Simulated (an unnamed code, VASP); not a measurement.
**One calculation of Ni2F, two programs**

INCAR

```
PREC = Accurate ; ENCUT = 700
EDIFF = 1E-6 ; ISMEAR = 0
SIGMA = 0.1 ; LREAL = F
LASPH = T ; NELM = 200
ALGO = Normal ; ISIF = 2
LWAVE = F ; LCHARG = F
ISPIN = 2 ; MAGMOM = 2 2 2 2 0 0
LORBIT = 11 ; LMAXMIX = 4
GGA = PE ; NBANDS = 56
GGA_COMPAT = F
```

The input KPOINTS:

```
regular mesh
0
Gamma
  6 6 4
```

POSCAR

```
Ni2F
1.0
    3.3158054196      0.0000000000      0.0000000000
    0.0000000000      3.3158054196      0.0000000000
    0.0000000000      0.0000000000      5.0592612252
Ni F
4 2
Direct
    0.0000000000      0.0000000000      0.0000000000
    0.5000000000      0.5000000000      0.0000000000
    0.0000000000      0.5000000000      0.2700000000
    0.5000000000      0.0000000000      0.7300000000
    0.0000000000      0.5000000000      0.7000000000
    0.5000000000      0.0000000000      0.3000000000
```

Input for the unnamed code:

```yaml
crystal:
  lattice:
    - [3.3158054196, 0.0, 0.0]
    - [0.0, 3.3158054196, 0.0]
    - [0.0, 0.0, 5.0592612252]
  atoms:
    - { symbol: Ni, position: [0.0, 0.0, 0.0], spin: 2.0 }
    - { symbol: Ni, position: [0.5, 0.5, 0.0], spin: 2.0 }
    - { symbol: Ni, position: [0.0, 0.5, 0.27], spin: 2.0 }
    - { symbol: Ni, position: [0.5, 0.0, 0.73], spin: 2.0 }
    - { symbol: F, position: [0.0, 0.5, 0.7] }
    - { symbol: F, position: [0.5, 0.0, 0.3] }
basis:
  ecutwfc: 420
kpoints:
  mp_grid: { grid: [6, 6, 4] }
hamiltonian:
  xc: pbe
scf:
  occupations: { method: gaussian, width: 0.1 }
  lower_state_search: "off"
output:
  forces: true
  stress: true
  eigenvalues: true
  populations: true
magnetization:
  spin_polarized: true
```

Alike in both runs: task single point; functional PBE; k mesh 6 × 6 × 4; occupations gaussian, width 0.1 eV; collinear spin.

```csv
,VASP,unnamed code
version,VASP 6.6.1,unnamed code
potentials or method,"VASP PAW PBE potentials, release 64 (Ni_sv_GW, F)","scalar-relativistic, plane waves, PAW"
plane-wave cutoff (eV),700,420
valence electrons in the cell,86,86
```

|  | VASP | unnamed code | unnamed code less VASP |
| --- | --- | --- | --- |
| gap on the k mesh at the Fermi level (eV) | none | none | - |
| rms of the force components (eV/Å) | 1.733 | 1.720 | -0.0135 |
| net moment per atom (μB) | 0.54 | 0.54 | 0.000 |
| size of the moment on the site where the two differ most (μB) | 0.80 | 0.80 | -0.007 |

Site moments also hang on the region over which each program counts them. Atom by atom the forces differ by 0.019 eV/Å (rms over components). A gap of «none» marks a metal or a gap that the smearing closes. With one functional, cell and mesh, what is left measures potentials, basis and numerics.

Time and hardware:

- unnamed code: 20 s of wall time on 1 thread of an Arm Neoverse V2, started by `dft run input.yaml --threads 1 --pin off --max-ram 2560MiB --backend cpu --events-out ev --progress --plain --runs-dir out`.

Each time is that of a single run on a shared host, so it is rough. A time includes anything else that the run computed. The unnamed code was a development build. These times show the scale of the cost.
